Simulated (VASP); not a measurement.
# Si18N24O (a cell with a defect): single point with PBE

System: Si18N24O (a cell with a defect).

```
CELL_PARAMETERS angstrom
7.66339 0.00000 0.00000
-3.83169 6.63669 0.00000
0.00000 0.00000 8.77842
ATOMIC_POSITIONS crystal
Si 0.22665 0.82555 0.25498
Si 0.40711 0.23457 0.08399
Si 0.82728 0.59529 0.07571
Si 0.17337 0.40763 0.24983
Si 0.59315 0.76638 0.25067
Si 0.76756 0.17418 0.08269
Si 0.19486 0.83828 0.59494
Si 0.39613 0.23019 0.41848
Si 0.81734 0.57951 0.41187
Si 0.17013 0.41956 0.58400
Si 0.58349 0.77121 0.58481
Si 0.76637 0.17265 0.41641
Si 0.24145 0.83673 0.91805
Si 0.41964 0.24586 0.75117
Si 0.85294 0.64412 0.73310
Si 0.17362 0.40803 0.91610
Si 0.59123 0.77002 0.91533
Si 0.76230 0.18439 0.74973
N 0.33223 0.66872 0.25220
N 0.66699 0.33401 0.08103
N 0.96419 0.66471 0.24499
N 0.30163 0.97375 0.08964
N 0.66921 0.70033 0.08210
N 0.33134 0.30570 0.24866
N 0.02980 0.33171 0.08375
N 0.70013 0.02793 0.24881
N 0.32674 0.67901 0.58444
N 0.65313 0.32095 0.40671
N 0.96361 0.60113 0.56315
N 0.28166 0.97000 0.41860
N 0.66896 0.69906 0.41814
N 0.33110 0.30950 0.58450
N 0.02956 0.32108 0.41290
N 0.70167 0.03498 0.58308
N 0.33212 0.66874 0.92374
N 0.67843 0.35692 0.75174
N 0.97686 0.67924 0.91513
N 0.35013 0.98886 0.75946
N 0.64674 0.68889 0.74993
N 0.32930 0.30209 0.91902
N 0.02944 0.33107 0.75246
N 0.70553 0.03302 0.91706
O 0.01579 0.89314 0.67249
```

```json
{"Program": "VASP 6.6.1", "Task": "single point", "Functional": "PBE", "Potentials or basis": "VASP PAW PBE potentials, release 64 (Si, N, O)", "Cutoff": "520 eV", "k mesh": "2 × 2 × 2, shifted", "Occupations": "fermi-dirac, width 0.01 eV", "Spin": "no spin polarisation", "Dipole correction": "no", "Charge": "-2", "Further INCAR settings": "LREAL = Auto; ALGO = Normal; EDIFF = 1e-06; NBANDS = 126; ISYM = -1; NELECT = 200.0"}
```

```
Largest force : 0.216 eV/Å
```

Forces in eV/Å, atoms in the order of the input:
```
Si  -0.146 -0.125 -0.023
Si  -0.046  0.070 -0.015
Si   0.009  0.008 -0.023
Si  -0.018 -0.010  0.003
Si   0.046 -0.047  0.009
Si   0.139  0.103 -0.007
Si   0.032 -0.168 -0.053
Si   0.004  0.062 -0.012
Si  -0.025 -0.008  0.004
Si  -0.055 -0.049  0.009
Si   0.069 -0.037  0.009
Si   0.130  0.103  0.004
Si  -0.154 -0.152  0.002
Si  -0.037  0.047  0.007
Si   0.015 -0.080 -0.023
Si  -0.018 -0.018 -0.013
Si   0.052 -0.049  0.002
Si   0.153  0.099 -0.025
N   -0.037 -0.006  0.008
N    0.022  0.026 -0.022
N    0.087  0.105  0.007
N    0.030 -0.109  0.019
N   -0.035  0.014 -0.005
N    0.056 -0.028  0.005
N   -0.072 -0.094 -0.011
N   -0.035  0.098 -0.004
N   -0.089  0.019 -0.016
N   -0.017  0.014 -0.055
N    0.092  0.061  0.154
N   -0.026 -0.049  0.054
N   -0.044  0.025  0.001
N    0.030 -0.013  0.001
N   -0.054 -0.095  0.016
N   -0.052  0.095 -0.005
N   -0.035 -0.012 -0.002
N    0.012  0.011 -0.014
N    0.114  0.148  0.027
N    0.024 -0.043 -0.026
N   -0.010  0.024 -0.019
N    0.019 -0.016  0.022
N   -0.055 -0.076  0.018
N   -0.020  0.086  0.039
O   -0.057  0.064 -0.044
```

Levels at points of the mesh, in eV from the Fermi level:
| k point | band 98 | band 99 | band 100 | band 101 | band 102 | band 103 |
| --- | --- | --- | --- | --- | --- | --- |
| (0.25, 0.25, 0.25) | -1.14 | -0.86 | -0.30 | 3.68 | 3.89 | 3.99 |

Wall time 5.3 min on 1 thread of Intel(R) Xeon(R) 6975P-C (Granite Rapids) (shared host), peak memory 0.6 GiB.

Caveat: the cell carries a net charge on a neutralising background, which shifts energy and pressure; the cell is charged against a uniform background, so pressure and absolute levels hang on convention.
